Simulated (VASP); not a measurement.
# Sn (P6/mmm) in VASP: relaxation of cell and atoms with PBE

Aim: the relaxation of cell and atoms of Sn with PBE.

Everything below comes from runs of VASP 6.6.1. Logs are shortened: lines on timing, memory, paths and dates and some standing lists are left out, and cuts for length are marked.

### Step 1. The cell of the first run

It takes space group P6/mmm (No. 191, hexagonal). The conventional cell has a = 2.422 Å, b = 2.422 Å, c = 2.268 Å, α = 90.00°, β = 90.00°, γ = 120.00°. Within 3.0 Å of Sn (site symmetry 6/mmm) lie 8 Sn at 2.27 to 2.42 Å.

This isn't the form of Sn at room conditions, which is tetragonal (white tin).

### Step 2. Relaxation of cell and atoms, PBE, target pressure 370 GPa, at which the enthalpy is minimised

The input, INCAR:

```
PREC = Accurate
ENCUT = 600
EDIFF = 1E-6
ISMEAR = -1
SIGMA = 0.1
LREAL = F
LASPH = T
NELM = 80
ALGO = Normal
ISIF = 3
LWAVE = F
LCHARG = F
GGA = PE
IBRION = 2
NSW = 32
EDIFFG = -0.005
PSTRESS = 3700.0
```

The input, KPOINTS:

```
Automatic mesh
0
Gamma
  18 18 17
```

The input, POSCAR:

```
Sn
1.0
    2.4224608422      0.0000000000      0.0000000000
   -1.2112304211      2.0979126290      0.0000000000
    0.0000000000      0.0000000000      2.2677945811
Sn
1
Direct
    0.0000000000      0.0000000000      0.0000000000
```

Potentials or basis: VASP PAW PBE potentials, release 64 (Sn_d).

Run with:

```console
cat potpaw_PBE.64/Sn_d/POTCAR > POTCAR
mpirun -np 1 vasp_std > vasp.out
```

OUTCAR:

```text
PREC = Accurate
   ENCUT = 600
   EDIFF = 1E-6
   ISMEAR = -1
   LREAL = F
   LASPH = T
   NELM = 80
   ISIF = 3
   GGA = PE
   IBRION = 2
   NSW = 32
   EDIFFG = -0.005
   PSTRESS = 3700.0

 ion  position               nearest neighbor table
   1  0.000  0.000  0.000-

  LATTYP: Found a hexagonal cell.
 ALAT       =     2.4224608422
 C/A-ratio  =     0.9361532462

  Lattice vectors:

 A1 = (   2.4224608422,   0.0000000000,   0.0000000000)
 A2 = (  -1.2112304211,   2.0979126290,   0.0000000000)
 A3 = (   0.0000000000,   0.0000000000,   2.2677945811)

Analysis of symmetry for initial positions (statically):
=====================================================================
 Subroutine PRICEL returns:
 Original cell was already a primitive cell.

 Routine SETGRP: Setting up the symmetry group for a
 hexagonal supercell.

 Subroutine GETGRP returns: Found 24 space group operations
 (whereof 24 operations were pure point group operations)
 out of a pool of 24 trial point group operations.

The static configuration has the point symmetry D_6h.

Analysis of symmetry for dynamics (positions and initial velocities):
=====================================================================
 Subroutine PRICEL returns:
 Original cell was already a primitive cell.

 Routine SETGRP: Setting up the symmetry group for a
 hexagonal supercell.

 Subroutine GETGRP returns: Found 24 space group operations
 (whereof 24 operations were pure point group operations)
 out of a pool of 24 trial point group operations.

The dynamic configuration has the point symmetry D_6h.

 Subroutine INISYM returns: Found 24 space group operations
 (whereof 24 operations are pure point group operations),
 and found     1 'primitive' translations

----------------------------------------------------------------------------------------

                                     Primitive cell

  volume of cell :      11.5252

  direct lattice vectors                    reciprocal lattice vectors
     2.422460842  0.000000000  0.000000000     0.412803370  0.238332137  0.000000000
    -1.211230421  2.097912629  0.000000000     0.000000000  0.476664274  0.000000000
     0.000000000  0.000000000  2.267794581     0.000000000  0.000000000  0.440957046

  length of vectors
     2.422460842  2.422460842  2.267794581     0.476664274  0.476664274  0.440957046

  position of ions in fractional coordinates (direct lattice)
     0.000000000  0.000000000  0.000000000

  ion indices of the primitive-cell ions
   primitive index   ion index
                 1           1

----------------------------------------------------------------------------------------

 KPOINTS: Automatic mesh

Automatic generation of k-mesh.
 Grid dimensions read from file:
 generate k-points for:   18   18   17

 Generating k-lattice:

  Cartesian coordinates                     Fractional coordinates (reciprocal lattice)
     0.022933521  0.013240674  0.000000000     0.055555556  0.000000000  0.000000000
     0.000000000  0.026481349  0.000000000     0.000000000  0.055555556  0.000000000
     0.000000000  0.000000000  0.025938650     0.000000000  0.000000000  0.058823529

  Length of vectors
     0.026481349  0.026481349  0.025938650

  Shift w.r.t. Gamma in fractional coordinates (k-lattice)
     0.000000000  0.000000000  0.000000000

 Subroutine IBZKPT returns following result:
 ===========================================

 Found    333 irreducible k-points:

 Following reciprocal coordinates:
            Coordinates               Weight
  0.000000  0.000000  0.000000      1.000000
  0.055556  0.000000  0.000000      6.000000
  0.111111  0.000000  0.000000      6.000000
  0.166667 -0.000000  0.000000      6.000000
  0.222222  0.000000  0.000000      6.000000
  0.277778  0.000000  0.000000      6.000000
[... 16 lines left out ...]
  0.333333  0.111111  0.000000     12.000000
  0.388889  0.111111  0.000000     12.000000
 [... further k-points ...]
   k-points           NKPTS =    333   k-points in BZ     NKDIM =    333   number of bands    NBANDS=     11
   number of dos      NEDOS =    301   number of ions     NIONS =      1
   total plane-waves  NPLWV =   7200
   dimension x,y,z NGX =    20 NGY =   20 NGZ =   18
   dimension x,y,z NGXF=    40 NGYF=   40 NGZF=   36
   ions per type =               1
   NGX,Y,Z   is equivalent  to a cutoff of  13.73, 13.73, 13.20 a.u.
   NGXF,Y,Z  is equivalent  to a cutoff of  27.45, 27.45, 26.39 a.u.
 SYSTEM =  unknown system
   PREC   = accura    normal or accurate (medium, high low for compatibility)
   ISTART =      0    job   : 0-new  1-cont  2-samecut
   ICHARG =      2    charge: 1-file 2-atom 10-const
   ISPIN  =      1    spin polarized calculation?
   LNONCOLLINEAR =      F non collinear calculations
   LSORBIT =      F    spin-orbit coupling
   LASPH  =      T    aspherical Exc in radial PAW
   ENCUT  =  600.0 eV  44.10 Ry    6.64 a.u.   4.84  4.84  4.53*2*pi/ulx,y,z
   NELM   =     80;   NELMIN=  2; NELMDL= -5     # of ELM steps
   EDIFF  = 0.1E-05   stopping-criterion for ELM
   LREAL  =      F    real-space projection
   EDIFFG = -.5E-02   stopping-criterion for IOM
   NSW    =     32    number of steps for IOM
   IBRION =      2    ionic relax: 0-MD 1-quasi-New 2-CG
   NFREE  =      1    steps in history (QN), initial steepest desc. (CG)
   ISIF   =      3    stress and relaxation
   ISYM   =      2    0-nonsym 1-usesym 2-fastsym
   POTIM  = 0.5000    time-step for ionic-motion
   TEBEG  =    0.0;   TEEND  =   0.0 temperature during run
   PSTRESS= 3700.0 pullay stress
   NELECT =      14.0000    total number of electrons
   NUPDOWN=      -1.0000    fix difference up-down
   EMIN   =  10.00;   EMAX   =-10.00  energy-range for DOS
   EFERMI =   0.00;   METHOD = LEGACY
   ISMEAR =    -1;   SIGMA  =   0.10  broadening in eV -4-tet -1-fermi 0-gaus
   EFERMI_NEDOS =   21; number of points for ismear=-14 and -15
   IALGO  =     38    algorithm
   IMIX   =      4    mixing-type and parameters
     AMIX     =   0.40;   BMIX     =  1.00
     AMIX_MAG =   1.60;   BMIX_MAG =  1.00
  volume/ion in A,a.u.               =      11.53        77.78
  Fermi-wavevector in a.u.,A,eV,Ry     =   1.746767  3.300910 41.514010  3.051194
  Thomas-Fermi vector in A             =   2.818197
   LORBIT       =      0    0 simple, 1 ext, 2 COOP (PROOUT), +10 PAW based schemes
   GGA     = PE    functional components
   LHFCALC =     F    Hartree Fock is set to
   AEXX    =    0.0000 exact exchange contribution
   IVDW    =     0    specifies the selected vdW correction
   LEPSILON=     F    determine dielectric tensor
   LRPA    =     F    only Hartree local field effects (RPA)
 conjugate gradient relaxation of ions
 non-spin polarized calculation
  energy-cutoff  :      600.00
  volume of cell :       11.53
 maximum number of plane-waves:       399
 NGX is ok and might be reduce to    20

--------------------------------------- Ionic step        1  -------------------------------------------

 number of electron      13.9999999 magnetization

 Free energy of the ion-electron system (eV)
  ---------------------------------------------------
  ext. energy  EPLUGINS =         0.00000000
  ---------------------------------------------------
  free energy    TOTEN  =         4.46004696 eV

  energy without entropy =        4.46734278  energy(sigma->0) =        4.46369487

------------------------ aborting loop because EDIFF is reached ----------------------------------------

  FORCE on cell =-STRESS in cart. coord.  units (eV):
  Direction    XX          YY          ZZ          XY          YZ          ZX
  --------------------------------------------------------------------------------------
  -------------------------------------------------------------------------------------
  Total       26.7176038     26.7176038     26.7804861      0.0000000     -0.0000000      0.0000000
  in kB     3714.1566116   3714.1566115   3722.8982035      0.0000000     -0.0000000      0.0000000
  external PRESSURE =      17.0704755 kB  Pullay stress =    3700.0000000 kB

 VOLUME and BASIS-vectors are now :
 -----------------------------------------------------------------------------
  energy-cutoff  :      600.00
  volume of cell :       11.53
      direct lattice vectors                 reciprocal lattice vectors
     2.422460842  0.000000000  0.000000000     0.412803370  0.238332137  0.000000000
    -1.211230421  2.097912629  0.000000000     0.000000000  0.476664274  0.000000000
     0.000000000  0.000000000  2.267794581     0.000000000  0.000000000  0.440957046
[... 192 lines left out ...]
  FREE ENERGIE OF THE ION-ELECTRON SYSTEM (eV)
  ---------------------------------------------------
  free  energy   TOTEN  =         4.4275455410 eV

  energy  without entropy=        4.4349061371  energy(sigma->0) =        4.43122584

  enthalpy is  TOTEN    =        31.0757497780 eV   P V=       26.6482042370

--------------------------------------- Ionic step        7  -------------------------------------------

 number of electron      13.9999999 magnetization

 Free energy of the ion-electron system (eV)
  ---------------------------------------------------
  ext. energy  EPLUGINS =         0.00000000
  ---------------------------------------------------
  free energy    TOTEN  =         4.42538498 eV

  energy without entropy =        4.43271430  energy(sigma->0) =        4.42904964

 E-fermi :  25.3106     XC(G=0): -15.0807

 val. band max:       25.3067348341   @ k =   0.1667   0.0556   0.2353
 cond. band min:      25.3760340258   @ k =   0.3889   0.1667   0.1765
 fundamental gap:      0.0692991917
 Fermi energy:        25.3106021272

 k-point     1 :       0.0000    0.0000    0.0000
  band No.  band energies     occupation
      1      -1.9505      2.00000
      2      -0.1613      2.00000
      3      -0.1613      2.00000
      4       1.7443      2.00000
      5       1.7443      2.00000
      6       3.4897      2.00000
      7      32.6368      0.00000
      8      33.7293      0.00000
      9      38.0886      0.00000
     10      38.0886      0.00000
     11      39.6856      0.00000

 k-point     2 :       0.0556    0.0000    0.0000
  band No.  band energies     occupation
      1      -1.9225      2.00000
      2      -0.1864      2.00000
      3      -0.1071      2.00000
      4       1.7134      2.00000
      5       1.7378      2.00000
      6       3.6120      2.00000
      7      32.8108      0.00000
      8      33.5863      0.00000
      9      37.1195      0.00000
     10      37.4844      0.00000
     11      39.6116      0.00000
[... 295 lines left out ...]
 k-point    24 :       0.3889    0.1111    0.0000
  band No.  band energies     occupation
      1      -1.4212      2.00000
      2      -0.6299      2.00000
      3       0.8493      2.00000
      4       1.4650      2.00000
      5       1.5112      2.00000
      6      12.2262      2.00000
      7      17.4155      2.00000
      8      26.5914      0.00001
      9      37.5289      0.00000
     10      39.3679      0.00000
     11      41.3516      0.00000

 [... further k-points ...]
[... 5 lines left out ...]
  --------------------------------------------------------------------------------------
  -------------------------------------------------------------------------------------
  Total       26.6550808     26.6550808     26.6538385      0.0000000     -0.0000000     -0.0000000
  in kB     3700.6581928   3700.6581927   3700.4857085      0.0000000     -0.0000000     -0.0000000
  external PRESSURE =       0.6006980 kB  Pullay stress =    3700.0000000 kB

 VOLUME and BASIS-vectors are now :
 -----------------------------------------------------------------------------
  energy-cutoff  :      600.00
  volume of cell :       11.54
      direct lattice vectors                 reciprocal lattice vectors
     2.423173062  0.000000000  0.000000000     0.412682039  0.238262086 -0.000000000
    -1.211586531  2.098529429  0.000000000    -0.000000000  0.476524173 -0.000000000
     0.000000000  0.000000000  2.269405568    -0.000000000 -0.000000000  0.440644023

 POSITION                                       TOTAL-FORCE (eV/Angst)
 -----------------------------------------------------------------------------------
      0.00000      0.00000      0.00000         0.000000      0.000000      0.000000
 -----------------------------------------------------------------------------------
    total drift:                               -0.000000      0.000000      0.000000

  FREE ENERGIE OF THE ION-ELECTRON SYSTEM (eV)
  ---------------------------------------------------
  free  energy   TOTEN  =         4.4253849785 eV

  energy  without entropy=        4.4327142951  energy(sigma->0) =        4.42904964

  enthalpy is  TOTEN    =        31.0757249730 eV   P V=       26.6503399945

 reached required accuracy - stopping structural energy minimisation
```

It took 2.1 min on 1 thread of Oxide Virtual Turin-like, shared host; peak memory 0.14 GiB.

What came out:

- Free energy: 4.4254 eV
- Relaxed volume: 11.54 Å³/atom
- Relaxed cell: a = 2.423 Å, b = 2.423 Å, c = 2.269 Å, α = 90.00°, β = 90.00°, γ = 120.00°
- Space group after relaxing (to 0.1 Å): P6/mmm (No. 191)
- Energy change on relaxing (the run minimises the enthalpy): -34.7 meV/atom
- Ionic steps: 7
- Pressure after relaxing: 370.1 GPa
- Band gap on the k mesh: zero (bands 7 and 8 overlap by 15.13 eV)

The path:
```csv
step,energy change (eV),largest force (eV/Å),pressure (GPa),volume (Å³)
1,0.0000,0.0000,371.71,11.53
2,-0.4629,0.0000,349.25,11.73
3,-0.0360,0.0000,369.87,11.54
4,-0.0345,0.0000,370.03,11.54
5,-0.0352,0.0000,370.10,11.54
6,-0.0325,0.0000,370.18,11.54
7,-0.0347,0.0000,370.06,11.54
```

Final structure:
```
Sn
1.0
     2.42317    0.00000    0.00000
    -1.21159    2.09853    0.00000
     0.00000    0.00000    2.26941
Sn
1
Direct
  0.00000 0.00000 0.00000
```

Levels at points of the mesh, in eV from the Fermi level:
```csv
k point,band 5,band 6,band 7,band 8,band 9,band 10
"(0.00, 0.00, 0.00)",-23.57,-21.82,7.33,8.42,12.78,12.78
"(0.50, 0.00, 0.00)",-23.47,-12.44,-9.52,3.84,11.23,11.82
```

Caveat: the cell is relaxed towards a set pressure, so the run minimises the enthalpy, not the energy; spin-orbit coupling is left out, which moves the levels of the heavy elements.

The gap in the log of VASP goes by the Fermi energy; the results here count the filled bands.